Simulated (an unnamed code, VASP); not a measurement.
**Zr4Si8H in VASP and in the unnamed code**

File INCAR:

```
  PREC = Accurate
  ENCUT = 520
  EDIFF = 1E-6
  ISMEAR = 0
  SIGMA = 0.1
  LREAL = False
  LASPH = True
  NELM = 100
  ALGO = Normal
  ISIF = 2
  LWAVE = False
  LCHARG = True
  LDIPOL = True
  IDIPOL = 3
  DIPOL = 0.5 0.5 0.482
  GGA = PS
  LELF = True
  LVHAR = True
  LVACPOTAV = True
  NBANDS = 52
```

KPOINTS

```
regular mesh
0
Gamma
  8 8 1
```

Contents of POSCAR:

```
Zr4Si8H
1.0
    3.6567655750      0.0000000000      0.0000000000
    0.0000000000      3.6742585520      0.0000000000
    0.0000000000      0.0000000000     31.4530958601
Si Zr H
8 4 1
Direct
    0.2500000000      0.5000000000      0.2702436682
    0.7500000000      0.0000000000      0.2704583514
    0.2500000000      0.0000000000      0.3611375859
    0.7500000000      0.0000000000      0.4111138191
    0.2500000000      0.0000000000      0.5024279006
    0.7500000000      0.5000000000      0.5023556793
    0.2500000000      0.5000000000      0.5953667887
    0.7500000000      0.5000000000      0.6480932133
    0.7500000000      0.5000000000      0.3376312043
    0.2500000000      0.5000000000      0.4346202008
    0.7500000000      0.0000000000      0.5691137127
    0.2500000000      0.0000000000      0.6619846606
    0.2500000000      0.5000000000      0.7066195493
```

Input for the unnamed code:

```yaml
crystal:
  lattice:
    - [3.656765575, 0.0, 0.0]
    - [0.0, 3.674258552, 0.0]
    - [0.0, 0.0, 31.4530958601]
  atoms:
    - { symbol: Si, position: [0.25, 0.5, 0.2702436682] }
    - { symbol: Si, position: [0.75, 0.0, 0.2704583514] }
    - { symbol: Zr, position: [0.75, 0.5, 0.3376312043] }
    - { symbol: Si, position: [0.25, 0.0, 0.3611375859] }
    - { symbol: Si, position: [0.75, 0.0, 0.4111138191] }
    - { symbol: Zr, position: [0.25, 0.5, 0.4346202008] }
    - { symbol: Si, position: [0.25, 0.0, 0.5024279006] }
    - { symbol: Si, position: [0.75, 0.5, 0.5023556793] }
    - { symbol: Zr, position: [0.75, 0.0, 0.5691137127] }
    - { symbol: Si, position: [0.25, 0.5, 0.5953667887] }
    - { symbol: Si, position: [0.75, 0.5, 0.6480932133] }
    - { symbol: Zr, position: [0.25, 0.0, 0.6619846606] }
    - { symbol: H, position: [0.25, 0.5, 0.7066195493] }
basis:
  ecutwfc: 420
kpoints:
  mp_grid: { grid: [8, 8, 1] }
hamiltonian:
  xc: pbesol
scf:
  occupations: { method: gaussian, width: 0.1 }
output:
  forces: true
  stress: true
  eigenvalues: true
efield:
  axis: 3
  dipole_correction: true
  ramp_width: 0.04
```

Alike in both runs: task single point; functional PBEsol; k mesh 8 × 8 × 1; occupations gaussian, width 0.1 eV; no spin polarisation.

```csv
,VASP,unnamed code
version,VASP 6.6.1,unnamed code
potentials or method,"VASP PAW PBE potentials, release 64 (Si, Zr_sv, H)","scalar-relativistic, plane waves, PAW"
plane-wave cutoff (eV),520,420
valence electrons in the cell,81,81
```

```tsv
	VASP	unnamed code	unnamed code less VASP
gap on the k mesh at the Fermi level (eV)	none	none	-
rms of the force components (eV/Å)	0.325	0.322	-0.0028
work function, face that differs most (eV)	5.27	5.27	-0.003
```

VASP's potentials were made for PBE, not for PBEsol. A gap of «none» marks a metal or a gap that the smearing closes.

Run times:

- unnamed code: 25 s of wall time on 2 threads of an Arm Neoverse V2, started by `dft run input.yaml --threads 2 --pin off --max-ram 5120MiB --backend cpu --events-out ev --progress --plain --runs-dir out`.

Each run was timed once on a host shared with other jobs, which can slow it. A time includes anything else that the run computed. The unnamed code was a development build.
